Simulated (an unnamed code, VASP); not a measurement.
**C: VASP beside the unnamed code**

The input POSCAR:

```
C
1.0
    0.0000000000     -1.7834000000     -1.7834000000
   -1.7834000000      0.0000000000     -1.7834000000
    1.7834000000      1.7834000000     -3.5668000000
C
4
Direct
    0.7293975728      0.7293975728      0.7500000379
    0.2706024272      0.2706024272      0.2499999621
    0.3543975728      0.3543975728      0.8750000379
    0.8956024272      0.8956024272      0.3749999621
```

The input INCAR.step1:

```
ALGO = Normal ; EDIFF = 1E-5
ENCUT = 660 ; GGA = PE
GGA_COMPAT = F ; ISMEAR = 0
LASPH = T ; LCHARG = F
LREAL = F ; LWAVE = T
NBANDS = 16 ; NELM = 120
PREC = Accurate ; SIGMA = 0.05
```

File INCAR.step2:

```
ALGO = Normal ; EDIFF = 1E-6
ENCUT = 660 ; GGA_COMPAT = F
ISIF = 2 ; ISMEAR = 0
ISTART = 1 ; LASPH = T
LCHARG = F ; LMIXTAU = T
LREAL = F ; LWAVE = F
METAGGA = R2SCAN ; NBANDS = 16
NELM = 120 ; PREC = Accurate
SIGMA = 0.05
```

The input KPOINTS:

```
k-points
0
Gamma
  12 12 10
```

Input for the unnamed code:

```yaml
crystal:
  lattice:
    - [0.0, -1.7834, -1.7834]
    - [-1.7834, 0.0, -1.7834]
    - [1.7834, 1.7834, -3.5668]
  atoms:
    - { symbol: C, position: [0.7293975728, 0.7293975728, 0.7500000379] }
    - { symbol: C, position: [0.2706024272, 0.2706024272, 0.2499999621] }
    - { symbol: C, position: [0.3543975728, 0.3543975728, 0.8750000379] }
    - { symbol: C, position: [0.8956024272, 0.8956024272, 0.3749999621] }
basis:
  ecutwfc: 500
kpoints:
  mp_grid: { grid: [12, 12, 10] }
hamiltonian:
  xc: r2scan
scf:
  occupations: { method: gaussian, width: 0.05 }
output:
  forces: true
  stress: true
  eigenvalues: true
  write_density: true
  write_potential: true
  elf: true
  volumetric_format: npy
```

Change from the starting cell: mode 4 (559.6 1/cm) frozen in, largest displacement +0.090 Å.

Alike in both runs: task single point; functional r2SCAN; k mesh 12 × 12 × 10; occupations gaussian, width 0.05 eV; no spin polarisation.

```csv
,VASP,unnamed code
version,VASP 6.6.1,unnamed code
potentials or method,"VASP PAW PBE potentials, release 64 (C)","scalar-relativistic, plane waves, PAW"
plane-wave cutoff (eV),660,500
valence electrons in the cell,16,16
```

The unnamed code gave:

```
gap on the k mesh at the Fermi level (eV)                     : 4.12
least direct gap on the mesh (eV)                             : 5.71
pressure (GPa)                                                : -2.7
traceless stress, the component that is largest in VASP (GPa) : -1.98
rms of the force components (eV/Å)                            : 0.724
```

Task: What did VASP give for the same quantities?

Result: gap on the k mesh at the Fermi level (eV): 4.09; least direct gap on the mesh (eV): 5.67; pressure (GPa): -2.6; traceless stress, the component that is largest in VASP (GPa): -1.97; rms of the force components (eV/Å): 0.722.

VASP's potentials were made for PBE, not for r2SCAN. Atom by atom the forces differ by 0.002 eV/Å (rms over components). The functional is the same, so the differences come from potentials, cutoffs and numerics.

Run times:

|  | VASP | unnamed code |
| --- | --- | --- |
| wall time | not given | 9.7 s |
| run on | 1 core | 2 threads |
| processor | virtual AMD Turin | Arm Neoverse V1 |
| launch command | `mpirun -np 1 vasp_std > vasp.out` | `dft run input.yaml --threads 2 --pin off --max-ram 5120MiB --backend cpu --events-out ev --progress --plain --runs-dir out` |

Each run was timed once on a shared host, so it is rough. A run may also have computed things that aren't shown. The unnamed code was a development build. These times show the scale of the cost.
